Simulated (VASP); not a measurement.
Wanted: the native input for a VASP 6.6.1 run.

| Item | Value |
| --- | --- |
| Task | single point |
| Functional | PBE |
| Potentials or basis | VASP PAW PBE potentials, release 64 (Ba_sv, Zr_sv, O) |
| Cutoff | 520 eV |
| k mesh | 8 × 8 × 8 |
| Occupations | gaussian, width 0.05 eV |
| Spin | no spin polarisation |
| Dipole correction | no |
| Further INCAR settings | ALGO = Normal; EDIFF = 1e-06; NBANDS = 28 |

The structure of BaZrO3 lies in POSCAR:

```
BaZrO3
1.0
    4.2283851526      0.0000000000      0.0000000000
    0.0000000000      4.2283851526      0.0000000000
    0.0000000000      0.0000000000      4.2283851526
Ba Zr O
1 1 3
Direct
    0.0000000000      0.0118248452      0.0000000000
    0.5000000000      0.5000000000      0.5000000000
    0.0000000000      0.5000000000      0.5000000000
    0.5000000000      0.5000000000      0.0000000000
    0.5000000000      0.0000000000      0.5000000000
```

This cell differs from its parent crystal: atom 1 (Ba) moved 0.05 Å along y.

The input as run:

INCAR

```
PREC = Accurate
ENCUT = 520
EDIFF = 1E-6
ISMEAR = 0
SIGMA = 0.05
LREAL = F
LASPH = T
NELM = 100
ALGO = Normal
ISIF = 2
LWAVE = F
LCHARG = F
GGA = PE
NBANDS = 28
```

KPOINTS

```
regular mesh
0
Gamma
  8 8 8
```

Potentials or basis: VASP PAW PBE potentials, release 64 (Ba_sv, Zr_sv, O).

Launch:

```bash
$ cat potpaw_PBE.64/Ba_sv/POTCAR potpaw_PBE.64/Zr_sv/POTCAR potpaw_PBE.64/O/POTCAR > POTCAR
$ mpirun -np 1 vasp_std > vasp.out
```

Results of the run:

```
Pressure               : 0.9 GPa
Largest force          : 0.172 eV/Å
Band gap on the k mesh : 3.13 eV (least direct gap 3.38 eV)
```

Caveat: the cell differs from its parent crystal (atom 1 (Ba) moved 0.05 Å along y); spin-orbit coupling is left out, which moves the levels of the heavy elements.

Run time: 73 s on 1 thread of AMD EPYC 9R45 96-Core Processor (Zen 5), on a shared host, peak memory 0.26 GiB.
